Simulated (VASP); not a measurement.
Write the native input for VASP 6.6.1 that does the following.

```
Task                   : single point
Functional             : PBE
Potentials or basis    : VASP PAW PBE potentials, release 64 (C, F)
Cutoff                 : 520 eV
k mesh                 : 2 × 2 × 1
Occupations            : gaussian, width 0.05 eV
Spin                   : collinear spin, zero start
Starting moments       : [0.0, 0.0, 0.0, 0.0, 0.0, 0.0, 0.0, 0.0, 0.0, 0.0, 0.0, 0.0, 0.0, 0.0, 0.0, 0.0, 0.0, 0.0, 0.0] μB
Dipole correction      : no
Further INCAR settings : LREAL = Auto; ALGO = Normal; EDIFF = 1e-06; NBANDS = 58
```

The structure of C18F lies in POSCAR:

```
C18F
1.0
    7.3980000000      0.0000000000      0.0000000000
   -3.6990000000      6.4068560000      0.0000000000
    0.0000000000      0.0000000000     12.0000000000
C F
18 1
Direct
   -0.0013136299     -0.0070135805      0.0831451667
    0.2199953208      0.1029787465      0.0794732500
   -0.0014368739      0.3258315779      0.0773042500
    0.2204514304      0.4368006710      0.0772815833
   -0.0012657926      0.6588158061      0.0831440000
    0.2200452085      0.7701907144      0.0794746667
    0.3324529212     -0.0071882371      0.0795833333
    0.5542962749      0.1037363724      0.0785450833
    0.3313873684      0.3255273726      0.0768378333
    0.5536330409      0.4369470767      0.0771140833
    0.3313949590      0.6589878093      0.0768385000
    0.5536404151      0.7698645014      0.0771095000
    0.6651960783     -0.0073458807      0.0786526667
    0.8875484830      0.1032689044      0.0788908333
    0.6652005372      0.3257298119      0.0786585833
    0.8875505754      0.4373817673      0.0788960000
    0.6623860085      0.6577847231      0.0796700833
    0.8850278021      0.7690369504      0.0980429167
    0.8307281151      0.7418560679      0.2488370000
```

These files were run (other wordings do the same):

INCAR

```
  PREC = Accurate
  ENCUT = 520
  EDIFF = 1E-6
  ISMEAR = 0
  SIGMA = 0.05
  LREAL = Auto
  LASPH = T
  NELM = 150
  ALGO = Normal
  ISIF = 2
  LWAVE = F
  LCHARG = F
  ISPIN = 2
  MAGMOM = 0 0 0 0 0 0 0 0 0 0 0 0 0 0 0 0 0 0 0
  LORBIT = 11
  GGA = PE
  NBANDS = 58
```

KPOINTS

```
Automatic mesh
0
Gamma
  2 2 1
```

Potentials or basis: VASP PAW PBE potentials, release 64 (C, F).

Launch:

```bash
$ cat potpaw_PBE.64/C/POTCAR potpaw_PBE.64/F/POTCAR > POTCAR
$ mpirun -np 1 vasp_std > vasp.out
```

Results of the run:

```yaml
Largest_force: 0.468 eV/Å
Net_moment: 0.00 μB per cell
Valence_electrons_inside_the_program's_atomic_spheres: C 2.64, 2.65, 2.55 (each value once); F 6.00
```

Caveat: the k points lie up to 0.49 Å⁻¹ apart; there is no dipole correction, which matters where the two faces differ; no moment was typed at the start, so none could form.

It took 5.9 min on 1 thread of Intel(R) Xeon(R) 6975P-C (Granite Rapids), on a shared host, peak memory 0.87 GiB.
